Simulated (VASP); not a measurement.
C, 4 atoms in the cell. It takes space group C2/m (No. 12, monoclinic). The conventional cell has a = 4.269 Å, b = 2.465 Å, c = 3.634 Å, α = 90.00°, β = 111.83°, γ = 90.00°. Within 1.9 Å of C (site symmetry m) lie 3 C at 1.42 Å.  This cell differs from its parent crystal: shear of c along a, cell held: +2.0 %.

```yaml
Program: VASP 6.6.1
Task: relaxation of the atoms
Functional: PBE
Dispersion: D3(BJ)
Potentials_or_basis: VASP PAW PBE potentials, release 64 (C)
Cutoff: 520 eV
k_mesh: 8 × 12 × 8
Occupations: gaussian, width 0.02 eV
Spin: no spin polarisation
Dipole_correction: no
Further_INCAR_settings: ALGO = Normal; EDIFF = 1e-06; IBRION = 2; EDIFFG = -0.008; NSW = 60
```

Potentials or basis: VASP PAW PBE potentials, release 64 (C).

The run is started by

```sh
$ cat potpaw_PBE.64/C/POTCAR > POTCAR
$ mpirun -np 1 vasp_std > vasp.out
```

Hardware: 1 thread of Oxide Virtual Turin-like Processor, on a shared host.

Problem. Estimate the wall time of this run.

Solution. Run time: 64 s on 1 thread of Oxide Virtual Turin-like Processor (shared host), peak memory 0.18 GiB. Counts: scf iterations 16, k points 238, ion steps 3.
